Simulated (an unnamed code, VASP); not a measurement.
**One calculation of InSb, two programs**

```xyz
2
Lattice="0.0000 3.3687 2.9800 3.3687 0.0000 2.9800 3.3687 3.3687 0.0000" Properties=species:S:1:pos:R:3 pbc="T T T"
In    0.0000    0.0000    0.0000
Sb    5.0530    5.0530    4.4700
```

Change from the starting cell: strain +0.040 along x and y, -0.080 along z, atoms carried along.

Alike in both runs: task single point; functional PBE; k mesh 12 × 12 × 12; occupations gaussian, width 0.15 eV; no spin polarisation.

|  | VASP | unnamed code |
| --- | --- | --- |
| version | VASP 6.6.1 | unnamed code |
| potentials or method | VASP PAW PBE potentials, release 64 (In_d, Sb) | scalar-relativistic, plane waves, PAW |
| plane-wave cutoff (eV) | 520 | 420 |
| valence electrons in the cell | 18 | 28 |

VASP gave:

* gap on the k mesh at the Fermi level (eV): 0.26
* least direct gap on the mesh (eV): 0.51
* pressure (GPa): 3.1
* traceless stress, the component that is largest in VASP (GPa): 1.55

Question: Which values does the unnamed code return?

Answer: gap on the k mesh at the Fermi level (eV): 0.26; least direct gap on the mesh (eV): 0.51; pressure (GPa): 3.2; traceless stress, the component that is largest in VASP (GPa): 1.55.

VASP's potentials hold 18 valence electrons a cell and the unnamed code's 28, so a difference there can come from the potentials and not from the codes.

Neither program's run includes spin-orbit coupling.

Run times:

|  | VASP | unnamed code |
| --- | --- | --- |
| wall time | not given | 12 s |
| run on | 1 core | 1 thread |
| processor | Intel Xeon Platinum 8259CL (Skylake/Cascade Lake) | Intel Xeon Platinum 8488C (Sapphire Rapids) |
| launch command | `mpirun -np 1 vasp_std > vasp.out` | `dft run input.yaml --threads 1 --pin off --max-ram 2560MiB --backend cpu --events-out ev --progress --plain --runs-dir out` |

Each time is that of a single run on a shared host, so it is rough. A run may also have computed things that aren't shown. The unnamed code was a development build.
